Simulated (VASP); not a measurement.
# Ni (Fm-3m) in VASP: notebook

Runs on Ni. Level: r2SCAN. Tasks: single point.

Program: VASP 6.6.1. These are calculated values, not measurements. Logs are shortened: lines on timing, memory, paths and dates and some standing lists are left out, and cuts for length are marked.

## 1. The cell of the first run

It takes space group Fm-3m (No. 225, cubic). Conventional cell: a = 3.559 Å, b = 3.559 Å, c = 3.559 Å, α = 90.00°, β = 90.00°, γ = 90.00°. Ni (site symmetry m-3m) has 12 Ni at 2.52 Å within 3.3 Å.

## 2. Single point, r2SCAN

Contents of POSCAR:

```
Ni
1.0
    0.0000000000      1.7793500000      1.7793500000
    1.7793500000      0.0000000000      1.7793500000
    1.7793500000      1.7793500000      0.0000000000
Ni
1
Direct
    0.0000000000      0.0000000000      0.0000000000
```

Contents of INCAR.step1:

```
SYSTEM = Ni
ALGO = Normal
EDIFF = 1E-5
ENCUT = 660
GGA = PE
GGA_COMPAT = .FALSE.
ISMEAR = 0
LASPH = .TRUE.
LCHARG = .FALSE.
LREAL = .FALSE.
LWAVE = .TRUE.
NBANDS = 11
NELM = 120
PREC = Accurate
SIGMA = 0.1
```

Contents of INCAR.step2:

```
SYSTEM = Ni
ALGO = Normal
EDIFF = 1E-6
ENCUT = 660
GGA_COMPAT = .FALSE.
ISIF = 2
ISMEAR = 0
ISTART = 1
LASPH = .TRUE.
LCHARG = .FALSE.
LMIXTAU = .TRUE.
LREAL = .FALSE.
LWAVE = .FALSE.
METAGGA = R2SCAN
NBANDS = 11
NELM = 120
PREC = Accurate
SIGMA = 0.1
```

Contents of KPOINTS:

```
k-points
0
G
  7 7 7
  0 0 0
```

Potentials or basis: VASP PAW PBE potentials, release 64 (Ni).

Command:

```sh
> cat potpaw_PBE.64/Ni/POTCAR > POTCAR
> cp INCAR.step1 INCAR
> mpirun -np 1 vasp_std > vasp.out
> cp INCAR.step2 INCAR
> mpirun -np 1 vasp_std > vasp.out
```

OUTCAR:

```text
SYSTEM = Ni
   EDIFF = 1E-6
   ENCUT = 660
   ISIF = 2
   ISMEAR = 0
   ISTART = 1
   LASPH = .TRUE.
   LREAL = .FALSE.
   METAGGA = R2SCAN
   NELM = 120
   PREC = Accurate

 ion  position               nearest neighbor table
   1  0.000  0.000  0.000-

  LATTYP: Found a face centered cubic cell.
 ALAT       =     3.5587000000

  Lattice vectors:

 A1 = (   0.0000000000,   1.7793500000,   1.7793500000)
 A2 = (   1.7793500000,   0.0000000000,   1.7793500000)
 A3 = (   1.7793500000,   1.7793500000,   0.0000000000)

Analysis of symmetry for initial positions (statically):
=====================================================================
 Subroutine PRICEL returns:
 Original cell was already a primitive cell.

 Routine SETGRP: Setting up the symmetry group for a
 face centered cubic supercell.

 Subroutine GETGRP returns: Found 48 space group operations
 (whereof 48 operations were pure point group operations)
 out of a pool of 48 trial point group operations.

The static configuration has the point symmetry O_h .

Analysis of symmetry for dynamics (positions and initial velocities):
=====================================================================
 Subroutine PRICEL returns:
 Original cell was already a primitive cell.

 Routine SETGRP: Setting up the symmetry group for a
 face centered cubic supercell.

 Subroutine GETGRP returns: Found 48 space group operations
 (whereof 48 operations were pure point group operations)
 out of a pool of 48 trial point group operations.

The dynamic configuration has the point symmetry O_h .

 Subroutine INISYM returns: Found 48 space group operations
 (whereof 48 operations are pure point group operations),
 and found     1 'primitive' translations

----------------------------------------------------------------------------------------

                                     Primitive cell

  volume of cell :      11.2672

  direct lattice vectors                    reciprocal lattice vectors
     0.000000000  1.779350000  1.779350000    -0.281001489  0.281001489  0.281001489
     1.779350000  0.000000000  1.779350000     0.281001489 -0.281001489  0.281001489
     1.779350000  1.779350000  0.000000000     0.281001489  0.281001489 -0.281001489

  length of vectors
     2.516380902  2.516380902  2.516380902     0.486708856  0.486708856  0.486708856

  position of ions in fractional coordinates (direct lattice)
[... 76 lines left out ...]
   IBRION =     -1    ionic relax: 0-MD 1-quasi-New 2-CG
   NFREE  =      0    steps in history (QN), initial steepest desc. (CG)
   ISIF   =      2    stress and relaxation
   ISYM   =      2    0-nonsym 1-usesym 2-fastsym
   POTIM  = 0.5000    time-step for ionic-motion
   TEBEG  =    0.0;   TEEND  =   0.0 temperature during run
   PSTRESS=    0.0 pullay stress
   NELECT =      10.0000    total number of electrons
   NUPDOWN=      -1.0000    fix difference up-down
   EMIN   =  10.00;   EMAX   =-10.00  energy-range for DOS
   EFERMI =   0.00;   METHOD = LEGACY
   ISMEAR =     0;   SIGMA  =   0.10  broadening in eV -4-tet -1-fermi 0-gaus
   EFERMI_NEDOS =   21; number of points for ismear=-14 and -15
   IALGO  =     38    algorithm
   IMIX   =      4    mixing-type and parameters
     AMIX     =   0.40;   BMIX     =  1.00
     AMIX_MAG =   1.60;   BMIX_MAG =  1.00
  volume/ion in A,a.u.               =      11.27        76.03
  Fermi-wavevector in a.u.,A,eV,Ry     =   1.573271  2.973050 33.676877  2.475181
  Thomas-Fermi vector in A             =   2.674580
   LORBIT       =      0    0 simple, 1 ext, 2 COOP (PROOUT), +10 PAW based schemes
   METAGGA = R2SCAN    functional components
   LHFCALC =     F    Hartree Fock is set to
   AEXX    =    0.0000 exact exchange contribution
   IVDW    =     0    specifies the selected vdW correction
   LEPSILON=     F    determine dielectric tensor
   LRPA    =     F    only Hartree local field effects (RPA)
 non-spin polarized calculation
 Gauss-broadening in eV      SIGMA  =   0.10
  energy-cutoff  :      660.00
  volume of cell :       11.27
 maximum number of plane-waves:       444
 NGX is ok and might be reduce to    24
   NGX = 11   NGY = 11   NGZ = 11

 number of electron       9.9999999 magnetization

 Free energy of the ion-electron system (eV)
  ---------------------------------------------------
  ext. energy  EPLUGINS =         0.00000000
  ---------------------------------------------------
  free energy    TOTEN  =       -11.80137342 eV

  energy without entropy =      -11.78138624  energy(sigma->0) =      -11.79137983

 E-fermi :   8.4947     XC(G=0): -14.1138

 val. band max:        8.4680088238   @ k =   0.4286   0.2857   0.0000
 cond. band min:       8.5332577204   @ k =  -0.2857   0.4286   0.1429
 fundamental gap:      0.0652488966
 Fermi energy:         8.4946957353

 k-point     1 :       0.0000    0.0000    0.0000
  band No.  band energies     occupation
      1      -0.4190      2.00000
      2       6.7154      2.00000
      3       6.7154      2.00000
      4       6.7154      2.00000
      5       7.6877      2.00000
      6       7.6877      2.00000
      7      32.9234      0.00000
      8      36.9770      0.00000
      9      36.9770      0.00000
     10      36.9770      0.00000
     11      39.6262      0.00000
[... 253 lines left out ...]
 k-point    20 :      -0.2857    0.4286    0.1429
  band No.  band energies     occupation
      1       5.2129      2.00000
      2       5.6399      2.00000
      3       6.3263      2.00000
      4       7.6448      2.00000
      5       8.5333      0.58551
      6      15.4943      0.00000
      7      15.9536      0.00000
      8      19.2281      0.00000
      9      22.6858      0.00000
     10      35.7924      0.00000
     11      42.2612      0.00000

------------------------ aborting loop because EDIFF is reached ----------------------------------------

  FORCE on cell =-STRESS in cart. coord.  units (eV):
  Direction    XX          YY          ZZ          XY          YZ          ZX
  --------------------------------------------------------------------------------------
  -------------------------------------------------------------------------------------
  Total       -1.0592202     -1.0592202     -1.0592202      0.0000000      0.0000000      0.0000000
  in kB     -150.6200199   -150.6200199   -150.6200199      0.0000000      0.0000000      0.0000000
  external PRESSURE =    -150.6200199 kB  Pullay stress =       0.0000000 kB

 VOLUME and BASIS-vectors are now :
 -----------------------------------------------------------------------------
  energy-cutoff  :      660.00
  volume of cell :       11.27
      direct lattice vectors                 reciprocal lattice vectors
     0.000000000  1.779350000  1.779350000    -0.281001489  0.281001489  0.281001489
     1.779350000  0.000000000  1.779350000     0.281001489 -0.281001489  0.281001489
     1.779350000  1.779350000  0.000000000     0.281001489  0.281001489 -0.281001489

 POSITION                                       TOTAL-FORCE (eV/Angst)
 -----------------------------------------------------------------------------------
      0.00000      0.00000      0.00000         0.000000     -0.000000     -0.000000
 -----------------------------------------------------------------------------------
    total drift:                               -0.000000     -0.000000     -0.000000

  FREE ENERGIE OF THE ION-ELECTRON SYSTEM (eV)
  ---------------------------------------------------
  free  energy   TOTEN  =       -11.8013734179 eV

  energy  without entropy=      -11.7813862378  energy(sigma->0) =      -11.79137983
```

OUTCAR.step1:

```text
SYSTEM = Ni
   EDIFF = 1E-5
   ENCUT = 660
   GGA = PE
   ISMEAR = 0
   LASPH = .TRUE.
[... 493 lines left out ...]
 -----------------------------------------------------------------------------------
      0.00000      0.00000      0.00000         0.000000      0.000000      0.000000
 -----------------------------------------------------------------------------------
    total drift:                               -0.000000      0.000000      0.000000

  FREE ENERGIE OF THE ION-ELECTRON SYSTEM (eV)
  ---------------------------------------------------
  free  energy   TOTEN  =        -5.4184587235 eV

  energy  without entropy=       -5.3948452613  energy(sigma->0) =       -5.40665199
```

Run time: 31 s. Hardware: 1 thread of AMD EPYC 7R13, shared host; peak memory 0.11 GiB.

What came out:

```
Free energy            : -11.8014 eV
Pressure               : -15.1 GPa
Band gap on the k mesh : zero (bands 5 and 6 overlap by 0.94 eV)
```

Caveat: the k points lie up to 0.44 Å⁻¹ apart, too coarse for converged energies and pressures of a metal; the PAW data sets were made with another functional, which shifts forces and pressure a little; the run has no spin polarisation. Spin polarisation is off, so any magnetic state and its effect on volume and gap are missing.

## 3. Single point, r2SCAN

POSCAR is that of step 2.

Contents of INCAR.step1:

```
SYSTEM = Ni
PREC = Accurate
ENCUT = 660
ISMEAR = 0
SIGMA = 0.1
LREAL = .FALSE.
LASPH = .TRUE.
NELM = 120
NBANDS = 11
GGA = PE
ALGO = Normal
EDIFF = 1E-5
LWAVE = .TRUE.
LCHARG = .FALSE.
GGA_COMPAT = .FALSE.
```

Contents of INCAR.step2:

```
SYSTEM = Ni
PREC = Accurate
ENCUT = 660
EDIFF = 1E-6
ISMEAR = 0
SIGMA = 0.1
LREAL = .FALSE.
LASPH = .TRUE.
NELM = 120
ALGO = Normal
ISIF = 2
LWAVE = .FALSE.
LCHARG = .FALSE.
METAGGA = R2SCAN
LMIXTAU = .TRUE.
NBANDS = 11
ISTART = 1
GGA_COMPAT = .FALSE.
```

Contents of KPOINTS:

```
Automatic mesh
0
G
  14 14 14
  0 0 0
```

Potentials or basis: VASP PAW PBE potentials, release 64 (Ni).

Command:

```sh
> cat potpaw_PBE.64/Ni/POTCAR > POTCAR
> cp INCAR.step1 INCAR
> mpirun -np 1 vasp_std > vasp.out
> cp INCAR.step2 INCAR
> mpirun -np 1 vasp_std > vasp.out
```

It took 1.8 min on 1 thread of AMD EPYC 7R13, shared host; peak memory 0.13 GiB.

It converged, with:

```yaml
Free_energy: -11.7925 eV
Pressure: -14.9 GPa
Band_gap_on_the_k_mesh: zero (bands 5 and 6 overlap by 1.02 eV)
```

Levels at points of the mesh, in eV from the Fermi level:
| k point | band 3 | band 4 | band 5 | band 6 | band 7 | band 8 |
| --- | --- | --- | --- | --- | --- | --- |
| (0.00, 0.00, 0.00) | -1.75 | -1.75 | -0.78 | -0.78 | 24.48 | 28.53 |
| (0.50, 0.00, 0.00) | -1.85 | -0.04 | -0.01 | -0.01 | 6.14 | 23.01 |
| (0.50, 0.50, 0.00) | -0.09 | 0.20 | 0.20 | 2.75 | 9.62 | 15.49 |

Caveat: the cell stands under tension; the PAW data sets were made with another functional, which shifts forces and pressure a little; the run has no spin polarisation. Spin polarisation is off, so any magnetic state and its effect on volume and gap are missing.

## 4. Single point, r2SCAN

POSCAR is that of step 3.

Contents of INCAR.step1:

```
ALGO = Normal ; EDIFF = 1E-5
ENCUT = 660 ; GGA = PE
GGA_COMPAT = F ; ISMEAR = 0
LASPH = T ; LCHARG = F
LREAL = F ; LWAVE = T
NBANDS = 11 ; NELM = 120
PREC = Accurate ; SIGMA = 0.1
```

Contents of INCAR.step2:

```
ALGO = Normal ; EDIFF = 1E-6
ENCUT = 660 ; GGA_COMPAT = F
ISIF = 2 ; ISMEAR = 0
ISTART = 1 ; LASPH = T
LCHARG = F ; LMIXTAU = T
LREAL = F ; LWAVE = F
METAGGA = R2SCAN ; NBANDS = 11
NELM = 120 ; PREC = Accurate
SIGMA = 0.1
```

Contents of KPOINTS:

```
k-points
0
Gamma
  14 14 14
```

Command:

```sh
> cat potpaw_PBE.64/Ni/POTCAR > POTCAR
> cp INCAR.step1 INCAR
> mpirun -np 1 vasp_std > vasp.out
> cp INCAR.step2 INCAR
> mpirun -np 1 vasp_std > vasp.out
```

Wall time 1.7 min (1 thread of AMD EPYC 7R13, shared host); peak memory 0.13 GiB.

Results (log left out):

* Free energy: -11.7925 eV
* Pressure: -14.9 GPa
* Band gap on the k mesh: zero (bands 5 and 6 overlap by 1.02 eV)

Levels at points of the mesh, in eV from the Fermi level:
| k point | band 3 | band 4 | band 5 | band 6 | band 7 | band 8 |
| --- | --- | --- | --- | --- | --- | --- |
| (0.00, 0.00, 0.00) | -1.75 | -1.75 | -0.78 | -0.78 | 24.48 | 28.53 |
| (0.50, 0.00, 0.00) | -1.85 | -0.04 | -0.01 | -0.01 | 6.14 | 23.01 |
| (0.50, 0.50, 0.00) | -0.09 | 0.20 | 0.20 | 2.75 | 9.62 | 15.49 |

Caveat: the cell stands under tension; the PAW data sets were made with another functional, which shifts forces and pressure a little; the run has no spin polarisation.
